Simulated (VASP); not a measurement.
A run of VASP 6.6.1:

File INCAR:

```
SYSTEM = ZrN
ALGO = Normal
EDIFF = 1E-6
ENCUT = 600
GGA = RP
GGA_COMPAT = .False.
ISIF = 2
ISMEAR = 1
LASPH = .True.
LCHARG = .True.
LELF = .True.
LREAL = .False.
LVHAR = .True.
LWAVE = .False.
NBANDS = 16
NELM = 120
PREC = Accurate
SIGMA = 0.05
```

KPOINTS

```
k-points
0
Gamma
  11 11 11
  0 0 0
```

File POSCAR:

```
ZrN
1.0
    0.0000000000      2.3000000000      2.3000000000
    2.3000000000      0.0000000000      2.3000000000
    2.3000000000      2.3000000000      0.0000000000
Zr N
1 1
Direct
    0.5000000000      0.5000000000      0.5000000000
    0.0000000000      0.0000000000      0.0000000000
```

Potentials or basis: VASP PAW PBE potentials, release 64 (Zr_sv, N).

Command:

```sh
$ cat potpaw_PBE.64/Zr_sv/POTCAR potpaw_PBE.64/N/POTCAR > POTCAR
$ mpirun -np 1 vasp_std > vasp.out
```

Hardware: 1 thread of Intel Xeon 8259CL (shared host).

Question: How long does it take, and how much memory?

Answer: Wall time 24 s on 1 thread of Intel Xeon 8259CL (shared host), peak memory 0.17 GiB. Counts: scf iterations 13, k points 56.
